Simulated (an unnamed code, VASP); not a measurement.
One calculation of GaO, two programs

Contents of INCAR:

```
PREC     = Accurate       # precision mode
ENCUT    = 600            # plane-wave cutoff, eV
EDIFF    = 1E-6           # SCF threshold, eV
ISMEAR   = 0              # smearing method
SIGMA    = 0.1            # smearing width, eV
LREAL    = False          # projectors in reciprocal space
LASPH    = True           # aspherical terms in the spheres
NELM     = 80             # most SCF steps
ALGO     = Normal         # electronic algorithm
ISIF     = 3              # what is computed and relaxed
LWAVE    = False          # write WAVECAR
LCHARG   = False          # write CHGCAR
GGA      = PE             # functional
IBRION   = 2              # ionic algorithm
NSW      = 90             # ionic steps
EDIFFG   = -0.04          # ionic threshold
```

The input KPOINTS:

```
regular mesh
0
Gamma
  6 6 2
```

File POSCAR:

```
GaO
1.0
    2.8810889900      0.0000000000      0.0000000000
   -1.4405445000      2.4950962600      0.0000000000
    0.0000000000      0.0000000000      7.6526044600
Ga O
2 2
Direct
    0.3333333300      0.6666666700      0.2500000000
    0.6666666700      0.3333333300      0.7500000000
    0.3333333300      0.6666666700      0.7500000000
    0.6666666700      0.3333333300      0.2500000000
```

Input for the unnamed code:

```yaml
crystal:
  lattice:
    - [2.88108899, 0.0, 0.0]
    - [-1.4405445, 2.49509626, 0.0]
    - [0.0, 0.0, 7.65260446]
  atoms:
    - { symbol: Ga, position: [0.33333333, 0.66666667, 0.25] }
    - { symbol: Ga, position: [0.66666667, 0.33333333, 0.75] }
    - { symbol: O, position: [0.33333333, 0.66666667, 0.75] }
    - { symbol: O, position: [0.66666667, 0.33333333, 0.25] }
basis:
  ecutwfc: 420
kpoints:
  mp_grid: { grid: [6, 6, 2] }
hamiltonian:
  xc: pbe
scf:
  occupations: { method: gaussian, width: 0.1 }
  lower_state_search: "off"
output:
  forces: true
  stress: true
  eigenvalues: true
relax:
  adjacent_minimum: "off"
  f_tol: 0.04
  max_steps: 70
  cell: { stress_tol: 0.4 }
```

Change from the starting cell: species swapped into the BN type (P6_3/mmc, No. 194).

Alike in both runs: task relaxation of cell and atoms; functional PBE; k mesh 6 × 6 × 2; occupations gaussian, width 0.1 eV; no spin polarisation.

|  | VASP | unnamed code |
| --- | --- | --- |
| version | VASP 6.6.1 | unnamed code |
| potentials or method | VASP PAW PBE potentials, release 64 (Ga_d, O), cutoff 600 eV | scalar-relativistic, plane waves, PAW |
| valence electrons in the cell | 38 | 38 |

```tsv
	VASP	unnamed code	unnamed code less VASP
gap on the k mesh at the Fermi level, each at its own relaxed structure (eV)	none	none	-
relaxed volume (Å³/atom)	16.88	17.30	+0.419
relaxed cell length with the largest relative difference (Å)	6.611	6.781	+0.1694
```

A gap of «none» marks a metal or a gap that the smearing closes.

The k mesh is coarse, so the values compare programs but aren't converged. Noted on VASP's run: the volume moved by over 15 %.

Cost of the runs:

- unnamed code: 33 s of wall time on 1 thread of an Intel Xeon at 2.5 GHz (Skylake/Cascade Lake), started by `dft run input.yaml --threads 1 --pin off --max-ram 2560MiB --backend cpu --events-out ev --progress --plain --runs-dir out`.

Each run was timed once on a host shared with other jobs, which can slow it. The unnamed code's time covers its whole relaxation, of 10 steps. The unnamed code was a development build. These times show the scale of the cost.
